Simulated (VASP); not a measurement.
# GaCuSe2 (P1) in VASP: further runs

The runs below take GaCuSe2 through single point, with PBEsol, r2SCAN.

Program: VASP 6.6.1. These are calculated values, not measurements. Logs are shortened: lines on timing, memory, paths and dates and some standing lists are left out, and cuts for length are marked.

## 1. The cell of the first run

The typed cell holds 8 atoms: a = 6.821 Å, b = 6.821 Å, c = 6.821 Å, α = 131.45°, β = 131.45°, γ = 71.10°.

## 2. Single point, PBEsol

Contents of INCAR:

```
  ALGO = Normal
  EDIFF = 1E-6
  ENCUT = 520
  GGA = PS
  ISIF = 2
  ISMEAR = -1
  LASPH = T
  LCHARG = F
  LREAL = F
  LWAVE = F
  NBANDS = 46
  NELM = 80
  PREC = Accurate
  SIGMA = 0.112
```

Contents of KPOINTS:

```
k-points
0
Gamma
  4 4 4
```

Contents of POSCAR:

```
GaCuSe2
1.0
   -2.8041296859      2.8041296859      5.5492792983
    2.8041296859     -2.8041296859      5.5492792983
    2.8041296859      2.8041296859     -5.5492792983
Ga Cu Se
2 2 4
Direct
    0.5005679760      0.5015438581      0.0070455015
    0.2626848026      0.7520453721      0.5132385664
   -0.0080302816     -0.0082314136     -0.0016329487
    0.7619324720      0.2588826284      0.5162403891
    0.3823818108      0.3741166795      0.4897007820
    0.6301918596      0.1345523366      1.0090333961
    0.8723841428      0.8755229063      0.5083682496
    0.1174379979      0.6240356447     -0.0215722904
```

Potentials or basis: VASP PAW PBE potentials, release 64 (Ga_d, Cu, Se).

On the command line:

```
$ cat potpaw_PBE.64/Ga_d/POTCAR potpaw_PBE.64/Cu/POTCAR potpaw_PBE.64/Se/POTCAR > POTCAR
$ mpirun -np 1 vasp_std > vasp.out
```

OUTCAR:

```text
EDIFF = 1E-6
   ENCUT = 520
   GGA = PS
   ISIF = 2
   ISMEAR = -1
   LASPH = T
   LREAL = F
   NELM = 80
   PREC = Accurate

 ion  position               nearest neighbor table
   1  0.501  0.502  0.007-   6 2.38   8 2.39   7 2.41   5 2.55
   2  0.263  0.752  0.513-   5 2.37   6 2.42   7 2.50   8 2.57
   3  0.992  0.992  0.998-   8 2.31   6 2.37   7 2.40   5 2.50
   4  0.762  0.259  0.516-   8 2.33   5 2.37   6 2.45   7 2.45
   5  0.382  0.374  0.490-   2 2.37   4 2.37   3 2.50   1 2.55
   6  0.630  0.135  0.009-   3 2.37   1 2.38   2 2.42   4 2.45
   7  0.872  0.876  0.508-   3 2.40   1 2.41   4 2.45   2 2.50
   8  0.117  0.624  0.978-   3 2.31   4 2.33   1 2.39   2 2.57

  LATTYP: Found a body centered tetragonal cell.
 ALAT       =     5.6082593718
 C/A-ratio  =     1.9789667098

  Lattice vectors:

 A1 = (  -2.8041296859,   2.8041296859,   5.5492792983)
 A2 = (   2.8041296859,  -2.8041296859,   5.5492792983)
 A3 = (   2.8041296859,   2.8041296859,  -5.5492792983)

Analysis of symmetry for initial positions (statically):
=====================================================================
 Subroutine PRICEL returns:
 Original cell was already a primitive cell.

 Routine SETGRP: Setting up the symmetry group for a
 body centered tetragonal supercell.

 Subroutine GETGRP returns: Found  1 space group operations
 (whereof  1 operations were pure point group operations)
 out of a pool of 16 trial point group operations.

The static configuration has the point symmetry C_1 .

Analysis of symmetry for dynamics (positions and initial velocities):
=====================================================================
 Subroutine PRICEL returns:
 Original cell was already a primitive cell.

 Routine SETGRP: Setting up the symmetry group for a
 body centered tetragonal supercell.

 Subroutine GETGRP returns: Found  1 space group operations
 (whereof  1 operations were pure point group operations)
 out of a pool of 16 trial point group operations.

The dynamic configuration has the point symmetry C_1 .

 Subroutine INISYM returns: Found  1 space group operations
 (whereof  1 operations are pure point group operations),
 and found     1 'primitive' translations

----------------------------------------------------------------------------------------

                                     Primitive cell

  volume of cell :     174.5391

  direct lattice vectors                    reciprocal lattice vectors
    -2.804129686  2.804129686  5.549279298     0.000000000  0.178308444  0.090101790
     2.804129686 -2.804129686  5.549279298     0.178308444  0.000000000  0.090101790
     2.804129686  2.804129686 -5.549279298     0.178308444  0.178308444  0.000000000

  length of vectors
     6.820614879  6.820614879  6.820614879     0.199780464  0.199780464  0.252166219

  position of ions in fractional coordinates (direct lattice)
     0.500567976  0.501543858  0.007045502
     0.262684803  0.752045372  0.513238566
     0.991969718  0.991768586  0.998367051
     0.761932472  0.258882628  0.516240389
     0.382381811  0.374116679  0.489700782
     0.630191860  0.134552337  0.009033396
     0.872384143  0.875522906  0.508368250
     0.117437998  0.624035645  0.978427710

  ion indices of the primitive-cell ions
   primitive index   ion index
                 1           1
                 2           2
                 3           3
                 4           4
                 5           5
                 6           6
                 7           7
                 8           8

----------------------------------------------------------------------------------------

 KPOINTS: k-points

Automatic generation of k-mesh.
 Grid dimensions read from file:
 generate k-points for:    4    4    4

 Generating k-lattice:

  Cartesian coordinates                     Fractional coordinates (reciprocal lattice)
     0.000000000  0.044577111  0.022525448     0.250000000 -0.000000000  0.000000000
     0.044577111  0.000000000  0.022525448    -0.000000000  0.250000000  0.000000000
     0.044577111  0.044577111  0.000000000     0.000000000  0.000000000  0.250000000

  Length of vectors
     0.049945116  0.049945116  0.063041555

  Shift w.r.t. Gamma in fractional coordinates (k-lattice)
     0.000000000  0.000000000  0.000000000

 Subroutine IBZKPT returns following result:
 ===========================================

 Found     36 irreducible k-points:

 Following reciprocal coordinates:
            Coordinates               Weight
  0.000000  0.000000  0.000000      1.000000
  0.250000 -0.000000  0.000000      2.000000
 -0.000000  0.250000  0.000000      2.000000
 -0.000000  0.250000 -0.250000      2.000000
  0.250000 -0.000000 -0.250000      2.000000
  0.500000 -0.000000  0.000000      1.000000
[... 16 lines left out ...]
  0.000000  0.000000 -0.250000      2.000000
  0.500000  0.500000  0.000000      1.000000
 [... further k-points ...]
   k-points           NKPTS =     36   k-points in BZ     NKDIM =     36   number of bands    NBANDS=     46
   number of dos      NEDOS =    301   number of ions     NIONS =      8
   total plane-waves  NPLWV = 157464
   dimension x,y,z NGX =    54 NGY =   54 NGZ =   54
   dimension x,y,z NGXF=   108 NGYF=  108 NGZF=  108
   ions per type =               2   2   4
   NGX,Y,Z   is equivalent  to a cutoff of  13.16, 13.16, 13.16 a.u.
   NGXF,Y,Z  is equivalent  to a cutoff of  26.32, 26.32, 26.32 a.u.
 SYSTEM =  unknown system
   PREC   = accura    normal or accurate (medium, high low for compatibility)
   ISTART =      0    job   : 0-new  1-cont  2-samecut
   ICHARG =      2    charge: 1-file 2-atom 10-const
   ISPIN  =      1    spin polarized calculation?
   LNONCOLLINEAR =      F non collinear calculations
   LSORBIT =      F    spin-orbit coupling
   LASPH  =      T    aspherical Exc in radial PAW
   ENCUT  =  520.0 eV  38.22 Ry    6.18 a.u.  12.68 12.68 12.68*2*pi/ulx,y,z
   NELM   =     80;   NELMIN=  2; NELMDL= -5     # of ELM steps
   EDIFF  = 0.1E-05   stopping-criterion for ELM
   LREAL  =      F    real-space projection
   EDIFFG = 0.1E-04   stopping-criterion for IOM
   NSW    =      0    number of steps for IOM
   IBRION =     -1    ionic relax: 0-MD 1-quasi-New 2-CG
   NFREE  =      0    steps in history (QN), initial steepest desc. (CG)
   ISIF   =      2    stress and relaxation
   ISYM   =      2    0-nonsym 1-usesym 2-fastsym
   POTIM  = 0.5000    time-step for ionic-motion
   TEBEG  =    0.0;   TEEND  =   0.0 temperature during run
   PSTRESS=    0.0 pullay stress
   NELECT =      72.0000    total number of electrons
   NUPDOWN=      -1.0000    fix difference up-down
   EMIN   =  10.00;   EMAX   =-10.00  energy-range for DOS
   EFERMI =   0.00;   METHOD = LEGACY
   ISMEAR =    -1;   SIGMA  =   0.11  broadening in eV -4-tet -1-fermi 0-gaus
   EFERMI_NEDOS =   21; number of points for ismear=-14 and -15
   IALGO  =     38    algorithm
   IMIX   =      4    mixing-type and parameters
     AMIX     =   0.40;   BMIX     =  1.00
     AMIX_MAG =   1.60;   BMIX_MAG =  1.00
  volume/ion in A,a.u.               =      21.82       147.23
  Fermi-wavevector in a.u.,A,eV,Ry     =   1.218675  2.302963 20.206964  1.485170
  Thomas-Fermi vector in A             =   2.353954
   LORBIT       =      0    0 simple, 1 ext, 2 COOP (PROOUT), +10 PAW based schemes
   GGA     = PS    functional components
   LHFCALC =     F    Hartree Fock is set to
   AEXX    =    0.0000 exact exchange contribution
   IVDW    =     0    specifies the selected vdW correction
   LEPSILON=     F    determine dielectric tensor
   LRPA    =     F    only Hartree local field effects (RPA)
 non-spin polarized calculation
  energy-cutoff  :      520.00
  volume of cell :      174.54
 maximum number of plane-waves:      4725
 NGX is ok and might be reduce to    54
   NGX = 25   NGY = 25   NGZ = 25

 number of electron      72.0000000 magnetization

 Free energy of the ion-electron system (eV)
  ---------------------------------------------------
  ext. energy  EPLUGINS =         0.00000000
  ---------------------------------------------------
  free energy    TOTEN  =       -34.20337861 eV

  energy without entropy =      -34.19063570  energy(sigma->0) =      -34.19700716

 E-fermi :   4.0623     XC(G=0):  -9.8231

 val. band max:        4.0008266844   @ k =   0.0000   0.0000   0.0000
 cond. band min:       4.7599920739   @ k =   0.5000   0.5000   0.0000
 fundamental gap:      0.7591653895
 Fermi energy:         4.0622885058

 k-point     1 :       0.0000    0.0000    0.0000
  band No.  band energies     occupation
      1     -11.6521      2.00000
      2     -11.6123      2.00000
      3     -11.6019      2.00000
      4     -11.4719      2.00000
      5     -11.4588      2.00000
      6     -11.4411      2.00000
[... 38 lines left out ...]
     45       8.8053      0.00000
     46       9.0622      0.00000

 k-point     2 :       0.2500   -0.0000    0.0000
  band No.  band energies     occupation
      1     -11.6564      2.00000
      2     -11.6186      2.00000
      3     -11.5941      2.00000
      4     -11.4926      2.00000
      5     -11.4570      2.00000
      6     -11.4440      2.00000
[... 38 lines left out ...]
     45       9.0694      0.00000
     46       9.5755      0.00000

 k-point     3 :      -0.0000    0.2500    0.0000
  band No.  band energies     occupation
      1     -11.6517      2.00000
      2     -11.6141      2.00000
      3     -11.6064      2.00000
      4     -11.4937      2.00000
      5     -11.4551      2.00000
      6     -11.4418      2.00000
[... 1018 lines left out ...]
     45       9.2585      0.00000
     46       9.3394      0.00000

 k-point    24 :       0.5000    0.5000    0.0000
  band No.  band energies     occupation
      1     -11.6640      2.00000
      2     -11.6298      2.00000
      3     -11.5657      2.00000
      4     -11.5366      2.00000
      5     -11.4611      2.00000
      6     -11.4477      2.00000
[... 38 lines left out ...]
     45       9.5390      0.00000
     46       9.6837      0.00000

 [... further k-points ...]

------------------------ aborting loop because EDIFF is reached ----------------------------------------

  FORCE on cell =-STRESS in cart. coord.  units (eV):
  Direction    XX          YY          ZZ          XY          YZ          ZX
  --------------------------------------------------------------------------------------
  -------------------------------------------------------------------------------------
  Total       -0.3515163     -0.4046446     -0.3746454     -1.2279963      0.2899577      1.3635958
  in kB       -3.2267349     -3.7144244     -3.4390483    -11.2723606      2.6616594     12.5170926
  external PRESSURE =      -3.4600692 kB  Pullay stress =       0.0000000 kB

 VOLUME and BASIS-vectors are now :
 -----------------------------------------------------------------------------
  energy-cutoff  :      520.00
  volume of cell :      174.54
      direct lattice vectors                 reciprocal lattice vectors
    -2.804129686  2.804129686  5.549279298     0.000000000  0.178308444  0.090101790
     2.804129686 -2.804129686  5.549279298     0.178308444  0.000000000  0.090101790
     2.804129686  2.804129686 -5.549279298     0.178308444  0.178308444  0.000000000

 POSITION                                       TOTAL-FORCE (eV/Angst)
 -----------------------------------------------------------------------------------
      0.02249      0.01702      5.52190        -0.251365     -0.428036      0.680488
      2.81142      0.06696      2.78292         0.026832     -0.812082      0.194106
      2.79899      2.80011      5.46810         0.277952     -0.028421      0.445775
      0.03699      2.85822      2.80003        -0.367304     -0.058128     -0.154581
      1.35001      1.39636      1.48053        -0.089609      0.308567     -0.851299
     -1.36451      1.41517      4.19365        -0.208479      0.428638     -0.330654
      1.43433      1.41673      6.87855         0.078003      0.066032      0.638463
      4.16420      1.32307     -1.31492         0.533969      0.523429     -0.622299
 -----------------------------------------------------------------------------------
    total drift:                               -0.000365     -0.000433     -0.001476

  FREE ENERGIE OF THE ION-ELECTRON SYSTEM (eV)
  ---------------------------------------------------
  free  energy   TOTEN  =       -34.2033786118 eV

  energy  without entropy=      -34.1906357044  energy(sigma->0) =      -34.19700716
```

Run time: 4.3 min. Hardware: 1 thread of Intel Xeon 6975P-C (Granite Rapids), shared host; peak memory 0.57 GiB.

What came out:

- Free energy: -34.2034 eV
- Pressure: -0.3 GPa
- Largest force: 0.973 eV/Å
- Band gap on the k mesh: 0.13 eV

Forces on the atoms (eV/Å):
```
Ga  -0.251 -0.428  0.680
Ga   0.027 -0.812  0.194
Cu   0.278 -0.028  0.446
Cu  -0.367 -0.058 -0.155
Se  -0.090  0.309 -0.851
Se  -0.208  0.429 -0.331
Se   0.078  0.066  0.638
Se   0.534  0.523 -0.622
```

Stress tensor (GPa, compression positive):
```
-0.32 -1.13  1.25
-1.13 -0.37  0.27
 1.25  0.27 -0.34
```

Caveat: the smearing spreads over this small gap; the atoms stand as in a frame of molecular dynamics; semilocal functionals underestimate gaps, and a narrow one can read as zero; the PAW data sets were made with another functional, which shifts forces and pressure a little.

## 3. Single point, r2SCAN

Contents of POSCAR:

```
GaCuSe2
1.0
   -2.8041296859      2.8041296859      5.5492792983
    2.8041296859     -2.8041296859      5.5492792983
    2.8041296859      2.8041296859     -5.5492792983
Ga Cu Se
2 2 4
Direct
    0.4963474556      0.5018940963     -0.0025293053
    0.2501925644      0.7545724107      0.5058237881
   -0.0013978184     -0.0039649250     -0.0049107928
    0.7525799969      0.2460413703      0.4981363762
    0.3744219382      0.3720135261      0.4921175746
    0.6303882946      0.1272797875      1.0056141534
    0.8768533123      0.8816687101      0.5097000353
    0.1179496520      0.6230821383     -0.0070934665
```

Contents of INCAR.step1:

```
SYSTEM = GaCuSe2
PREC = Accurate
ENCUT = 520
ISMEAR = -1
SIGMA = 0.02
LREAL = .False.
LASPH = .True.
NELM = 80
NBANDS = 46
GGA = PE
ALGO = Normal
EDIFF = 1E-4
LWAVE = .True.
LCHARG = .False.
```

Contents of INCAR.step2:

```
SYSTEM = GaCuSe2
PREC = Accurate
ENCUT = 520
EDIFF = 1E-6
ISMEAR = -1
SIGMA = 0.02
LREAL = .False.
LASPH = .True.
NELM = 80
ALGO = Normal
ISIF = 2
LWAVE = .False.
LCHARG = .False.
METAGGA = R2SCAN
LMIXTAU = .True.
NBANDS = 46
ISTART = 1
```

Contents of KPOINTS:

```
regular mesh
0
Gamma
  4 4 4
  0 0 0
```

Potentials or basis: VASP PAW PBE potentials, release 64 (Ga_d, Cu, Se).

On the command line:

```
$ cat potpaw_PBE.64/Ga_d/POTCAR potpaw_PBE.64/Cu/POTCAR potpaw_PBE.64/Se/POTCAR > POTCAR
$ cp INCAR.step1 INCAR
$ mpirun -np 1 vasp_std > vasp.out
$ cp INCAR.step2 INCAR
$ mpirun -np 1 vasp_std > vasp.out
```

Wall time 35 min (1 thread of Intel Xeon Platinum 8488C (Sapphire Rapids), shared host); peak memory 0.58 GiB.

The run converged. Its results:

```yaml
Free_energy: -106.3825 eV
Pressure: 0.0 GPa
Largest_force: 0.279 eV/Å
Band_gap_on_the_k_mesh: 0.53 eV
```

Forces on the atoms (eV/Å):
```
Ga  -0.064  0.068  0.073
Ga  -0.141 -0.059  0.139
Cu   0.117  0.086 -0.038
Cu   0.048 -0.062 -0.016
Se   0.075  0.125 -0.162
Se  -0.006 -0.083  0.026
Se  -0.181 -0.212 -0.013
Se   0.150  0.138 -0.009
```

Stress tensor (GPa, compression positive):
```
 0.01 -0.17  0.02
-0.17  0.04 -0.07
 0.02 -0.07  0.10
```

Levels at points of the mesh, in eV from the valence-band top:
| k point | band 34 | band 35 | band 36 | band 37 | band 38 | band 39 |
| --- | --- | --- | --- | --- | --- | --- |
| (0.00, 0.00, 0.00) | -0.11 | -0.11 | 0.00 | 0.53 | 2.14 | 2.39 |
| (0.50, 0.00, 0.00) | -1.21 | -1.12 | -0.55 | 2.38 | 2.73 | 3.47 |
| (0.00, 0.50, 0.00) | -1.22 | -1.14 | -0.57 | 2.36 | 2.78 | 3.47 |
| (0.00, 0.50, 0.50) | -1.23 | -1.15 | -0.58 | 2.35 | 2.80 | 3.48 |
| (0.50, 0.00, 0.50) | -1.22 | -1.12 | -0.56 | 2.39 | 2.72 | 3.48 |
| (0.50, 0.50, 0.00) | -0.83 | -0.51 | -0.50 | 1.33 | 1.38 | 3.70 |
| (0.00, 0.00, 0.50) | -0.82 | -0.51 | -0.49 | 1.35 | 1.40 | 3.70 |
| (0.50, 0.50, 0.50) | -1.23 | -0.93 | -0.92 | 1.93 | 1.99 | 2.14 |

Caveat: the atoms stand as in a frame of molecular dynamics; semilocal functionals underestimate gaps, and a narrow one can read as zero; the PAW data sets were made with another functional, which shifts forces and pressure a little. r2SCAN opens gaps a little over a GGA but as a rule still falls short of measured ones.

The gap in the log of VASP goes by the Fermi energy; the results here count the filled bands.